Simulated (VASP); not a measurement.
A run of VASP 6.6.1 is set up as follows.

Contents of INCAR:

```
SYSTEM = Ga3HN3
PREC = Accurate
ENCUT = 520
EDIFF = 1E-6
ISMEAR = 0
SIGMA = 0.05
LREAL = .FALSE.
LASPH = .TRUE.
NELM = 200
ALGO = Normal
ISIF = 2
LWAVE = .FALSE.
LCHARG = .TRUE.
ISPIN = 2
MAGMOM = 0 0 0 0 0 0 1
LORBIT = 11
LDIPOL = .TRUE.
IDIPOL = 3
DIPOL = 0.5 0.5 0.352
GGA = PE
LELF = .TRUE.
LVHAR = .TRUE.
LVACPOTAV = .TRUE.
NBANDS = 40
GGA_COMPAT = .FALSE.
NELMDL = -8
```

Contents of KPOINTS:

```
Automatic mesh
0
G
  8 8 1
  0 0 0
```

The input POSCAR:

```
Ga3HN3
1.0
    3.2165072845      0.0000000000      0.0000000000
    0.0000000000      3.2165072845      0.0000000000
    0.0000000000      0.0000000000     21.2198073008
N Ga H
3 3 1
Direct
    0.0000000000      0.5000000000      0.1885031256
    0.5000000000      0.0000000000      0.2956866679
    0.0000000000      0.5000000000      0.4029970648
    0.5000000000      0.5000000000      0.2420948967
    0.0000000000      0.0000000000      0.3470972837
    0.5000000000      0.5000000000      0.4580535140
    0.5000000000      0.5000000000      0.5309951654
```

Potentials or basis: VASP PAW PBE potentials, release 64 (N, Ga_d, H).

Command:

```console
$ cat potpaw_PBE.64/N/POTCAR potpaw_PBE.64/Ga_d/POTCAR potpaw_PBE.64/H/POTCAR > POTCAR
$ mpirun -np 1 vasp_std > vasp.out
```

Q: Estimate the site moments.

A: N -0.05, -0.02, +0.00; Ga -0.01, +0.00 (each value once); H +0.00 μB.

Q: Predict the largest force.

A: 2.392 eV/Å.

Forces on the atoms (eV/Å):
```
N    0.000  0.000  1.533
N    0.000  0.000  1.062
N    0.000  0.000  1.229
Ga   0.000  0.000 -2.392
Ga   0.000  0.000 -0.407
Ga   0.000  0.000 -1.026
H    0.000  0.000  0.001
```

The PBE single point behind this (7 atoms in its input) took 21 min (wall time) on one MPI rank of virtual AMD Turin. The host was shared with other jobs.
